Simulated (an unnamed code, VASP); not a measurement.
# Bi in VASP and in the unnamed code

INCAR

```
SYSTEM = Bi
ALGO     = Normal         ! electronic algorithm
EDIFF    = 1E-7           ! SCF threshold, eV
ENCUT    = 520            ! plane-wave cutoff, eV
GGA      = PE             ! functional
ISIF     = 2              ! what is computed and relaxed
ISMEAR   = 0              ! smearing method
LASPH    = .True.         ! aspherical terms in the spheres
LCHARG   = .False.        ! write CHGCAR
LREAL    = .False.        ! projectors in reciprocal space
LWAVE    = .False.        ! write WAVECAR
NBANDS   = 14             ! bands
NELM     = 100            ! most SCF steps
PREC     = Accurate       ! precision mode
SIGMA    = 0.1            ! smearing width, eV
```

File KPOINTS:

```
k-points
0
Gamma
  14 14 14
  0 0 0
```

POSCAR

```
Bi
1.0
    0.0000000000      2.6451078355      2.6451078355
    2.6451078355      0.0000000000      2.6451078355
    2.6451078355      2.6451078355      0.0000000000
Bi
1
Direct
    0.0000000000      0.0000000000      0.0000000000
```

Input for the unnamed code:

```yaml
crystal:
  lattice:
    - [0.0, 2.6451078355, 2.6451078355]
    - [2.6451078355, 0.0, 2.6451078355]
    - [2.6451078355, 2.6451078355, 0.0]
  atoms:
    - { symbol: Bi, position: [0.0, 0.0, 0.0] }
basis:
  ecutwfc: 420
kpoints:
  mp_grid: { grid: [14, 14, 14] }
hamiltonian:
  xc: pbe
scf:
  occupations: { method: gaussian, width: 0.1 }
output:
  forces: true
  stress: true
  eigenvalues: true
  populations: true
  write_density: true
  write_potential: true
  elf: true
  volumetric_format: npy
```

Alike in both runs: task single point; functional PBE; k mesh 14 × 14 × 14; occupations gaussian, width 0.1 eV; no spin polarisation.

```csv
,VASP,unnamed code
version,VASP 6.6.1,unnamed code
potentials or method,"VASP PAW PBE potentials, release 64 (Bi_d)","scalar-relativistic, plane waves, PAW"
plane-wave cutoff (eV),520,420
valence electrons in the cell,15,15
```

VASP gave:

- gap on the k mesh at the Fermi level (eV): none
- pressure (GPa): -5.6

Which values does the unnamed code return?

gap on the k mesh at the Fermi level (eV): none; pressure (GPa): -5.5.

A gap of «none» marks a metal or a gap that the smearing closes.

Neither program's run includes spin-orbit coupling.

Run times:

- unnamed code: 6.6 s of wall time on 1 thread (processor not recorded), started by `dft run input.yaml --threads 1 --pin off --max-ram 1331MiB --backend cpu --events-out ev --progress --plain --runs-dir out`.

Each run was timed once on a shared host, so it is rough. A run may also have computed things that aren't shown. The unnamed code was a development build. These times show the scale of the cost.
